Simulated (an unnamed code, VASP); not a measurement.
# One calculation of Zn3Cd2Se5, two programs

```
Zn Cd Se
1.0
    -2.08210    2.08210   14.91978
     2.08210   -2.08210   14.91978
     2.08210    2.08210  -14.91978
Zn Cd Se
3 2 5
Direct
  0.40695 0.40695 0.00000
  0.00000 0.00000 0.00000
  0.59305 0.59305 0.00000
  0.80521 0.80521 0.00000
  0.19479 0.19479 0.00000
  0.36077 0.86077 0.50000
  0.95352 0.45352 0.50000
  0.54648 0.04648 0.50000
  0.13923 0.63923 0.50000
  0.75000 0.25000 0.50000
```

Alike in both runs: functional PBE; k mesh 6 × 6 × 6; occupations gaussian, width 0.1 eV; no spin polarisation.

The unnamed code relaxed the structure, and its values are those at the end. VASP's run is a single point on that final structure, the one shown.

```csv
,VASP,unnamed code
version,VASP 6.6.1,unnamed code
potentials or method,"VASP PAW PBE potentials, release 64 (Zn, Cd, Se)","scalar-relativistic, plane waves, PAW"
plane-wave cutoff (eV),550,420
valence electrons in the cell,90,156
```

VASP gave:

| Property | Result |
| --- | --- |
| gap on the k mesh at the Fermi level (eV) | 0.77 |
| least direct gap on the mesh (eV) | 0.77 |
| pressure (GPa) | 0.3 |
| rms of the force components (eV/Å) | 0.005 |

Problem. Estimate the unnamed code's values.

Solution. gap on the k mesh at the Fermi level (eV): 0.77; least direct gap on the mesh (eV): 0.77; pressure (GPa): 0.0; rms of the force components (eV/Å): 0.003.

With one functional, cell and mesh, what is left measures potentials, basis and numerics. VASP's potentials hold 90 valence electrons a cell and the unnamed code's 156, so a difference there can come from the potentials and not from the codes.

Cost of the runs:

- unnamed code: 73 s of wall time on 4 threads of an Intel Xeon Platinum 8488C (Sapphire Rapids), started by `dft run input.yaml --threads 4 --pin off --max-ram 8192MiB --backend cpu --events-out ev --progress --plain --runs-dir out`.

Each run was timed once on a host shared with other jobs, which can slow it. The unnamed code's time covers its whole relaxation, of 5 steps. The unnamed code was a development build. These times show the scale of the cost.
